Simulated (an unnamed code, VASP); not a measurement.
**TiO2 in VASP and in the unnamed code**

The input INCAR:

```
SYSTEM = TiO2
  ALGO = Normal
  EDIFF = 1E-6
  ENCUT = 520
  GGA = PE
  ISIF = 2
  ISMEAR = 0
  LASPH = .True.
  LCHARG = .False.
  LREAL = .False.
  LWAVE = .False.
  NBANDS = 33
  NELM = 100
  PREC = Accurate
  SIGMA = 0.05
```

Contents of KPOINTS:

```
k-points
0
Gamma
  8 8 10
  0 0 0
```

The input POSCAR:

```
TiO2
1.0
    4.5206845509      0.0000000000      0.0000000000
    0.0000000000      4.5206845509      0.0000000000
    0.0000000000      0.0000000000      3.1269575039
Ti O
2 4
Direct
    0.0000000000      0.0000000000      0.0000000000
    0.5000000000      0.5000000000      0.5000000000
    0.3050970583      0.3050970583      0.0000000000
    0.1949029417      0.8050970583      0.5000000000
    0.6949029417      0.6949029417      0.0000000000
    0.8050970583      0.1949029417      0.5000000000
```

Input for the unnamed code:

```yaml
crystal:
  lattice:
    - [4.5206845509, 0.0, 0.0]
    - [0.0, 4.5206845509, 0.0]
    - [0.0, 0.0, 3.1269575039]
  atoms:
    - { symbol: Ti, position: [0.0, 0.0, 0.0] }
    - { symbol: Ti, position: [0.5, 0.5, 0.5] }
    - { symbol: O, position: [0.3050970583, 0.3050970583, 0.0] }
    - { symbol: O, position: [0.1949029417, 0.8050970583, 0.5] }
    - { symbol: O, position: [0.6949029417, 0.6949029417, 0.0] }
    - { symbol: O, position: [0.8050970583, 0.1949029417, 0.5] }
basis:
  ecutwfc: 520.0
kpoints:
  mp_grid: { grid: [8, 8, 10] }
hamiltonian:
  xc: pbe
  pseudopotentials: { kind: paw, paw: { folder: soft_1 } }
scf:
  occupations: { method: gaussian, width: 0.05 }
output:
  forces: true
  stress: true
  eigenvalues: true
```

Alike in both runs: task single point; functional PBE; k mesh 8 × 8 × 10; occupations gaussian, width 0.05 eV; no spin polarisation.

|  | VASP | unnamed code |
| --- | --- | --- |
| version | VASP 6.6.1 | unnamed code |
| potentials or method | VASP PAW PBE potentials, release 64 (Ti_sv, O) | scalar-relativistic, plane waves, PAW |
| plane-wave cutoff (eV) | 520 | 520 |
| valence electrons in the cell | 48 | 48 |

|  | VASP | unnamed code | unnamed code less VASP |
| --- | --- | --- | --- |
| gap on the k mesh at the Fermi level (eV) | 1.75 | 1.79 | +0.033 |
| least direct gap on the mesh (eV) | 1.75 | 1.79 | +0.033 |
| pressure (GPa) | -1.9 | -2.5 | -0.63 |
| traceless stress, the component that is largest in VASP (GPa) | -12.04 | -12.16 | -0.117 |
| rms of the force components (eV/Å) | 0.012 | 0.012 | -0.0003 |

Atom by atom the forces differ by 0.000 eV/Å (rms over components).

Run times:

- unnamed code: 13 s of wall time on 2 threads of an Arm Neoverse N1, started by `dft run input.yaml --threads 2 --pin off --max-ram 4096MiB --backend cpu --events-out ev --progress --plain --runs-dir out`.

Each run was timed once on a host shared with other jobs, which can slow it. A time includes anything else that the run computed. The unnamed code was a development build. These times show the scale of the cost.
